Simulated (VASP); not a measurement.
# Al3B2W (R-3m) in VASP: single point with PBE

Aim: the single point of Al3B2W with PBE.

Program: VASP 6.6.1. These are calculated values, not measurements. Logs are shortened: lines on timing, memory, paths and dates and some standing lists are left out, and cuts for length are marked.

### Step 1. The cell of the first run

The structure is trigonal, space group R-3m (No. 166). Conventional cell: a = 5.336 Å, b = 5.336 Å, c = 11.796 Å, α = 90.00°, β = 90.00°, γ = 120.00°. Al (site symmetry 2/m) has 2 B at 2.38 Å and 4 Al at 2.67 Å and 2 W at 2.67 Å within 3.1 Å. Within 2.8 Å of B (site symmetry 3m) lie 1 W at 2.12 Å and 3 Al at 2.38 Å. W (site symmetry -3m) has 2 B at 2.12 Å and 6 Al at 2.67 Å within 2.8 Å.

The cell was generated, and may not be a known phase.

### Step 2. Single point, PBE

INCAR reads:

```
SYSTEM = Al3B2W
PREC = Accurate
ENCUT = 500
EDIFF = 1E-6
ISMEAR = 0
SIGMA = 0.2
LREAL = .FALSE.
LASPH = .TRUE.
NELM = 120
ALGO = Normal
ISIF = 2
LWAVE = .FALSE.
LCHARG = .TRUE.
GGA = PE
LELF = .TRUE.
LVHAR = .TRUE.
NBANDS = 24
GGA_COMPAT = .FALSE.
```

KPOINTS reads:

```
Automatic mesh
0
G
  4 4 4
  0 0 0
```

POSCAR reads:

```
Al3B2W
1.0
    2.6680275339      1.5403864149      3.9318370803
   -2.6680275339      1.5403864149      3.9318370803
    0.0000000000     -3.0807728298      3.9318370803
Al B W
3 2 1
Direct
    0.5000000000      0.5000000000      0.0000000000
    0.0000000000      0.5000000000      0.5000000000
    0.5000000000      0.0000000000      0.5000000000
    0.8204171065      0.8204171065      0.8204171065
    0.1795828935      0.1795828935      0.1795828935
    0.0000000000      0.0000000000      0.0000000000
```

Potentials or basis: VASP PAW PBE potentials, release 64 (Al, B, W_sv).

Launch:

```
$ cat potpaw_PBE.64/Al/POTCAR potpaw_PBE.64/B/POTCAR potpaw_PBE.64/W_sv/POTCAR > POTCAR
$ mpirun -np 1 vasp_std > vasp.out
```

OUTCAR:

```text
SYSTEM = Al3B2W
   PREC = Accurate
   ENCUT = 500
   EDIFF = 1E-6
   ISMEAR = 0
   LREAL = .FALSE.
   LASPH = .TRUE.
   NELM = 120
   ISIF = 2
   GGA = PE

 ion  position               nearest neighbor table
   1  0.500  0.500  0.000-   4 2.38   5 2.38   2 2.67   3 2.67   3 2.67   2 2.67   6 2.67   6 2.67

   2  0.000  0.500  0.500-   4 2.38   5 2.38   1 2.67   6 2.67   6 2.67   1 2.67   3 2.67   3 2.67

   3  0.500  0.000  0.500-   4 2.38   5 2.38   1 2.67   6 2.67   1 2.67   6 2.67   2 2.67   2 2.67

   4  0.820  0.820  0.820-   6 2.12   1 2.38   3 2.38   2 2.38
   5  0.180  0.180  0.180-   6 2.12   1 2.38   3 2.38   2 2.38
   6  0.000  0.000  0.000-   4 2.12   5 2.12   2 2.67   3 2.67   2 2.67   3 2.67   1 2.67   1 2.67

  LATTYP: Found a trigonal (rhomboedric) cell.
 ALAT       =     4.9950479532
 COS(alpha) =     0.4294006321

  Lattice vectors:

 A1 = (   2.6680275339,   1.5403864149,   3.9318370803)
 A2 = (  -2.6680275339,   1.5403864149,   3.9318370803)
 A3 = (   0.0000000000,  -3.0807728298,   3.9318370803)

Analysis of symmetry for initial positions (statically):
=====================================================================
 Subroutine PRICEL returns:
 Original cell was already a primitive cell.

 Routine SETGRP: Setting up the symmetry group for a
 trigonal (rhombohedral) supercell.

 Subroutine GETGRP returns: Found 12 space group operations
 (whereof 12 operations were pure point group operations)
 out of a pool of 12 trial point group operations.

The static configuration has the point symmetry D_3d.

Analysis of symmetry for dynamics (positions and initial velocities):
=====================================================================
 Subroutine PRICEL returns:
 Original cell was already a primitive cell.

 Routine SETGRP: Setting up the symmetry group for a
 trigonal (rhombohedral) supercell.

 Subroutine GETGRP returns: Found 12 space group operations
 (whereof 12 operations were pure point group operations)
 out of a pool of 12 trial point group operations.

The dynamic configuration has the point symmetry D_3d.

 Subroutine INISYM returns: Found 12 space group operations
 (whereof 12 operations are pure point group operations),
 and found     1 'primitive' translations

----------------------------------------------------------------------------------------

                                     Primitive cell

  volume of cell :      96.9542

  direct lattice vectors                    reciprocal lattice vectors
     2.668027534  1.540386415  3.931837080     0.187404363  0.108197959  0.084778013
    -2.668027534  1.540386415  3.931837080    -0.187404363  0.108197959  0.084778013
     0.000000000 -3.080772830  3.931837080     0.000000000 -0.216395919  0.084778013

  length of vectors
     4.995047953  4.995047953  4.995047953     0.232410209  0.232410209  0.232410209

  position of ions in fractional coordinates (direct lattice)
     0.500000000  0.500000000  0.000000000
     1.000000000  0.500000000  0.500000000
     0.500000000  1.000000000  0.500000000
     0.820417107  0.820417107  0.820417107
     0.179582893  0.179582893  0.179582893
     0.000000000  0.000000000  0.000000000

  ion indices of the primitive-cell ions
   primitive index   ion index
                 1           1
                 2           2
                 3           3
                 4           4
                 5           5
                 6           6

----------------------------------------------------------------------------------------

 KPOINTS: Automatic mesh

Automatic generation of k-mesh.
 Grid dimensions read from file:
 generate k-points for:    4    4    4

 Generating k-lattice:

  Cartesian coordinates                     Fractional coordinates (reciprocal lattice)
     0.046851091  0.027049490  0.021194503     0.250000000 -0.000000000  0.000000000
    -0.046851091  0.027049490  0.021194503    -0.000000000  0.250000000  0.000000000
     0.000000000 -0.054098980  0.021194503     0.000000000  0.000000000  0.250000000

  Length of vectors
     0.058102552  0.058102552  0.058102552

  Shift w.r.t. Gamma in fractional coordinates (k-lattice)
     0.000000000  0.000000000  0.000000000

 Subroutine IBZKPT returns following result:
 ===========================================

 Found     13 irreducible k-points:

 Following reciprocal coordinates:
            Coordinates               Weight
  0.000000  0.000000  0.000000      1.000000
  0.250000  0.000000  0.000000      6.000000
  0.500000  0.000000  0.000000      3.000000
  0.250000  0.250000  0.000000      6.000000
  0.500000  0.250000  0.000000     12.000000
 -0.250000  0.250000  0.000000      6.000000
  0.500000  0.500000  0.000000      3.000000
  0.250000  0.250000  0.250000      2.000000
  0.500000  0.250000  0.250000      6.000000
 -0.250000  0.250000  0.250000      6.000000
  0.500000  0.500000  0.250000      6.000000
 -0.250000  0.500000  0.250000      6.000000
  0.500000  0.500000  0.500000      1.000000
   k-points           NKPTS =     13   k-points in BZ     NKDIM =     13   number of bands    NBANDS=     24
   number of dos      NEDOS =    301   number of ions     NIONS =      6
   total plane-waves  NPLWV =  46656
   dimension x,y,z NGX =    36 NGY =   36 NGZ =   36
   dimension x,y,z NGXF=    72 NGYF=   72 NGZF=   72
   ions per type =               3   2   1
   NGX,Y,Z   is equivalent  to a cutoff of  11.98, 11.98, 11.98 a.u.
   NGXF,Y,Z  is equivalent  to a cutoff of  23.96, 23.96, 23.96 a.u.
 SYSTEM =  Al3B2W
   PREC   = accura    normal or accurate (medium, high low for compatibility)
   ISTART =      0    job   : 0-new  1-cont  2-samecut
   ICHARG =      2    charge: 1-file 2-atom 10-const
   ISPIN  =      1    spin polarized calculation?
   LNONCOLLINEAR =      F non collinear calculations
   LSORBIT =      F    spin-orbit coupling
   LASPH  =      T    aspherical Exc in radial PAW
   ENCUT  =  500.0 eV  36.75 Ry    6.06 a.u.   9.11  9.11  9.11*2*pi/ulx,y,z
   NELM   =    120;   NELMIN=  2; NELMDL= -5     # of ELM steps
   EDIFF  = 0.1E-05   stopping-criterion for ELM
   LREAL  =      F    real-space projection
[... 7 lines left out ...]
   TEBEG  =    0.0;   TEEND  =   0.0 temperature during run
   PSTRESS=    0.0 pullay stress
   NELECT =      29.0000    total number of electrons
   NUPDOWN=      -1.0000    fix difference up-down
   EMIN   =  10.00;   EMAX   =-10.00  energy-range for DOS
   EFERMI =   0.00;   METHOD = LEGACY
   ISMEAR =     0;   SIGMA  =   0.20  broadening in eV -4-tet -1-fermi 0-gaus
   EFERMI_NEDOS =   21; number of points for ismear=-14 and -15
   IALGO  =     38    algorithm
   IMIX   =      4    mixing-type and parameters
     AMIX     =   0.40;   BMIX     =  1.00
     AMIX_MAG =   1.60;   BMIX_MAG =  1.00
  volume/ion in A,a.u.               =      16.16       109.05
  Fermi-wavevector in a.u.,A,eV,Ry     =   1.094843  2.068954 16.309053  1.198682
  Thomas-Fermi vector in A             =   2.231156
   LORBIT       =      0    0 simple, 1 ext, 2 COOP (PROOUT), +10 PAW based schemes
   GGA     = PE    functional components
   LHFCALC =     F    Hartree Fock is set to
   AEXX    =    0.0000 exact exchange contribution
   IVDW    =     0    specifies the selected vdW correction
   LEPSILON=     F    determine dielectric tensor
   LRPA    =     F    only Hartree local field effects (RPA)
 non-spin polarized calculation
 Gauss-broadening in eV      SIGMA  =   0.20
  energy-cutoff  :      500.00
  volume of cell :       96.95
 maximum number of plane-waves:      2511
   NGX = 19   NGY = 19   NGZ = 19

 number of electron      28.9999997 magnetization

 Free energy of the ion-electron system (eV)
  ---------------------------------------------------
  ext. energy  EPLUGINS =         0.00000000
  ---------------------------------------------------
  free energy    TOTEN  =       -32.40637543 eV

  energy without entropy =      -32.35866318  energy(sigma->0) =      -32.38251930

 E-fermi :   5.6416     XC(G=0): -10.2159

 val. band max:        5.6404945664   @ k =   0.5000   0.0000   0.0000
 cond. band min:       5.7644623201   @ k =   0.2500   0.2500   0.0000
 fundamental gap:      0.1239677537
 Fermi energy:         5.6415576264

 k-point     1 :       0.0000    0.0000    0.0000
  band No.  band energies     occupation
      1     -67.3021      2.00000
      2     -31.6246      2.00000
      3     -31.6246      2.00000
      4     -31.5476      2.00000
      5      -4.6100      2.00000
      6      -0.1598      2.00000
[... 16 lines left out ...]
     23      11.7821      0.00000
     24      11.7821      0.00000

 k-point     2 :       0.2500    0.0000    0.0000
  band No.  band energies     occupation
      1     -67.3021      2.00000
      2     -31.6256      2.00000
      3     -31.6249      2.00000
      4     -31.5478      2.00000
      5      -4.1422      2.00000
      6      -1.2265      2.00000
[... 16 lines left out ...]
     23      11.8076      0.00000
     24      11.8443      0.00000

 k-point     3 :       0.5000    0.0000    0.0000
  band No.  band energies     occupation
      1     -67.3020      2.00000
      2     -31.6266      2.00000
      3     -31.6251      2.00000
      4     -31.5481      2.00000
      5      -3.0206      2.00000
      6      -2.6876      2.00000
[... 16 lines left out ...]
     23      12.0721      0.00000
     24      12.1427      0.00000
[... 217 lines left out ...]
 k-point    12 :      -0.2500    0.5000    0.2500
  band No.  band energies     occupation
      1     -67.3021      2.00000
      2     -31.6262      2.00000
      3     -31.6258      2.00000
      4     -31.5486      2.00000
      5      -2.4058      2.00000
      6      -2.1248      2.00000
[... 16 lines left out ...]
     23      11.0773      0.00000
     24      12.8175      0.00000

 k-point    13 :       0.5000    0.5000    0.5000
  band No.  band energies     occupation
      1     -67.3021      2.00000
      2     -31.6250      2.00000
      3     -31.6250      2.00000
      4     -31.5491      2.00000
      5      -3.1417      2.00000
      6      -1.9782      2.00000
[... 16 lines left out ...]
     23      12.2974      0.00000
     24      13.4033      0.00000

------------------------ aborting loop because EDIFF is reached ----------------------------------------

  FORCE on cell =-STRESS in cart. coord.  units (eV):
  Direction    XX          YY          ZZ          XY          YZ          ZX
  --------------------------------------------------------------------------------------
  -------------------------------------------------------------------------------------
  Total        0.2486977      0.2486977      0.3560918      0.0000000     -0.0000000     -0.0000000
  in kB        4.1097519      4.1097519      5.8844493      0.0000000     -0.0000000     -0.0000000
  external PRESSURE =       4.7013177 kB  Pullay stress =       0.0000000 kB

 VOLUME and BASIS-vectors are now :
 -----------------------------------------------------------------------------
  energy-cutoff  :      500.00
  volume of cell :       96.95
      direct lattice vectors                 reciprocal lattice vectors
     2.668027534  1.540386415  3.931837080     0.187404363  0.108197959  0.084778013
    -2.668027534  1.540386415  3.931837080    -0.187404363  0.108197959  0.084778013
     0.000000000 -3.080772830  3.931837080     0.000000000 -0.216395919  0.084778013

 POSITION                                       TOTAL-FORCE (eV/Angst)
 -----------------------------------------------------------------------------------
      0.00000      1.54039      3.93184         0.000000      0.000000     -0.000000
     -1.33401     -0.77019      3.93184        -0.000000      0.000000     -0.000000
      1.33401     -0.77019      3.93184        -0.000000     -0.000000     -0.000000
      0.00000      0.00000      9.67724        -0.000000     -0.000000      0.005524
      0.00000      0.00000      2.11827        -0.000000      0.000000     -0.005524
      0.00000      0.00000      0.00000        -0.000000     -0.000000      0.000000
 -----------------------------------------------------------------------------------
    total drift:                                0.000000      0.000000      0.000000

  FREE ENERGIE OF THE ION-ELECTRON SYSTEM (eV)
  ---------------------------------------------------
  free  energy   TOTEN  =       -32.4063754307 eV

  energy  without entropy=      -32.3586631792  energy(sigma->0) =      -32.38251930
```

It used 36 s of CPU time on 1 thread of Intel Xeon 8481C, on a shared host.

Results:

- Free energy: -32.4064 eV
- Pressure: 0.5 GPa
- Largest force: 0.006 eV/Å
- Band gap on the k mesh: zero (an odd number of electrons rules out a gap without spin polarisation)

Forces on the atoms (eV/Å):
```
Al   0.000  0.000  0.000
Al   0.000  0.000  0.000
Al   0.000  0.000  0.000
B    0.000  0.000  0.006
B    0.000  0.000 -0.006
W    0.000  0.000  0.000
```

Stress tensor (GPa, compression positive):
```
0.41 0.00 0.00
0.00 0.41 0.00
0.00 0.00 0.59
```

Caveat: the k points lie up to 0.37 Å⁻¹ apart, too coarse for converged energies and pressures of a metal; spin-orbit coupling is left out, which moves the levels of the heavy elements.

The gap in the log of VASP goes by the Fermi energy; the results here count the filled bands.